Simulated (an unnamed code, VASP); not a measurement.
**ZnF2: VASP beside the unnamed code**

```
Zn F
1.0
     4.63067    0.00000    0.00000
     0.00000    4.63067    0.00000
     0.00000    0.00000    3.08798
Zn F
2 4
Cartesian
  0.0000 0.0000 0.0000
  2.3153 2.3153 1.5440
  1.4044 1.4044 0.0000
  0.9110 3.7197 1.5440
  3.2263 3.2263 0.0000
  3.7197 0.9110 1.5440
```

Alike in both runs: functional LDA; k mesh 6 × 6 × 8; occupations fermi-dirac, width 0.05 eV; no spin polarisation.

The unnamed code relaxed the structure, and its values are those at the end. VASP's run is a single point on that final structure, the one shown.

|  | VASP | unnamed code |
| --- | --- | --- |
| version | VASP 6.6.1 | unnamed code |
| potentials or method | VASP PAW LDA potentials, release 64 (Zn, F) | PAW with the unnamed code's default frozen-core files, scalar-relativistic |
| plane-wave cutoff (eV) | 600 | 420 |
| valence electrons in the cell | 52 | 52 |

|  | VASP | unnamed code | unnamed code less VASP |
| --- | --- | --- | --- |
| pressure (GPa) | 0.6 | 0.0 | -0.67 |
| rms of the force components (eV/Å) | 0.006 | 0.000 | -0.0059 |

LDA's correlation is that of Perdew and Zunger in VASP and of Perdew and Wang (1992) in the unnamed code.

Time and hardware:

|  | VASP | unnamed code |
| --- | --- | --- |
| wall time | not given | 10 s |
| run on | 1 core | 2 threads |
| processor | Intel Xeon 6975P-C (Granite Rapids) | Intel Xeon 6975P-C (Granite Rapids) |
| launch command | `mpirun -np 1 vasp_std > vasp.out` | `dft run input.yaml --threads 2 --pin off --max-ram 6144MiB --backend cpu --events-out ev --progress --plain --runs-dir out` |

Each time is that of a single run on a shared host, so it is rough. The unnamed code's time covers its whole relaxation, of 8 steps. The unnamed code was a development build. These times show the scale of the cost.
